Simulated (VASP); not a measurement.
Here is a VASP 6.6.1 calculation.

The input INCAR:

```
SYSTEM = Pd
  PREC = Accurate
  ENCUT = 500
  EDIFF = 1E-6
  ISMEAR = 0
  SIGMA = 0.1
  LREAL = .False.
  LASPH = .True.
  NELM = 120
  ALGO = Normal
  ISIF = 2
  LWAVE = .False.
  LCHARG = .True.
  GGA = PS
  LELF = .True.
  LVHAR = .True.
  NBANDS = 11
  GGA_COMPAT = .False.
```

File KPOINTS:

```
regular mesh
0
Gamma
  9 9 9
  0 0 0
```

POSCAR

```
Pd
1.0
    1.4785467332      0.8536393545      1.9092904814
   -1.4785467332      0.8536393545      1.9092904814
    0.0000000000     -1.7072787089      1.9092904814
Pd
1
Direct
    0.0000000000      0.0000000000      0.0000000000
```

Potentials or basis: VASP PAW PBE potentials, release 64 (Pd).

The run is started by

```bash
$ cat potpaw_PBE.64/Pd/POTCAR > POTCAR
$ mpirun -np 1 vasp_std > vasp.out
```

**Question.** What does it give for the pressure?

**Answer.** 10.3 GPa.

**Question.** Estimate the band gap on the k mesh.

**Answer.** Zero (band 5 reaches 10.66 eV, above the bottom of band 6 at 8.16 eV).

Stress tensor (GPa, compression positive):
```
-0.23  0.00  0.00
 0.00 -0.23  0.00
 0.00  0.00 31.39
```

Caveat: the PAW data sets were made with another functional, which shifts forces and pressure a little.

The PBEsol single point behind this took 10 s on one MPI rank of Intel Xeon 6975P-C. The host was shared, so the time is rough.
